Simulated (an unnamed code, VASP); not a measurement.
## Ta2S: VASP beside the unnamed code

```
CELL_PARAMETERS angstrom
2.80481 0.00000 0.00000
0.00000 2.80481 0.00000
0.00000 0.00000 7.53372
ATOMIC_POSITIONS crystal
Ta 0.50000 0.50000 0.18593
Ta 0.50000 0.50000 0.81407
S 0.50000 0.50000 0.50000
```

Alike in both runs: functional PBE; k mesh 16 × 16 × 6; occupations gaussian, width 0.1 eV; no spin polarisation.

The unnamed code relaxed the structure, and its values are those at the end. VASP's run is a single point on that final structure, the one shown.

|  | VASP | unnamed code |
| --- | --- | --- |
| version | VASP 6.6.1 | unnamed code |
| potentials or method | VASP PAW PBE potentials, release 64 (Ta_pv, S), cutoff 520 eV | scalar-relativistic, plane waves, PAW |
| valence electrons in the cell | 28 | 32 |

The unnamed code gave:

```
gap on the k mesh at the Fermi level (eV) : none
pressure (GPa)                            : 0.0
rms of the force components (eV/Å)        : 0.000
```

Q: What did VASP give for the same quantities?

A: gap on the k mesh at the Fermi level (eV): none; pressure (GPa): 0.0; rms of the force components (eV/Å): 0.005.

A gap of «none» marks a metal or a gap that the smearing closes. The functional is the same, so the differences come from potentials, cutoffs and numerics. VASP's potentials hold 28 valence electrons a cell and the unnamed code's 32, so a difference there can come from the potentials and not from the codes.

Neither program's run includes spin-orbit coupling.

Time and hardware:

|  | VASP | unnamed code |
| --- | --- | --- |
| wall time | not given | 87 s |
| run on | 1 core | 1 thread |
| processor | Intel Xeon 8259CL | Arm Neoverse V2 |
| launch command | `mpirun -np 1 vasp_std > vasp.out` | `dft run input.yaml --threads 1 --pin off --max-ram 2048MiB --backend cpu --events-out ev --progress --plain --runs-dir out` |

Each run was timed once on a shared host, so it is rough. The unnamed code's time covers its whole relaxation, of 7 steps. The unnamed code was a development build.
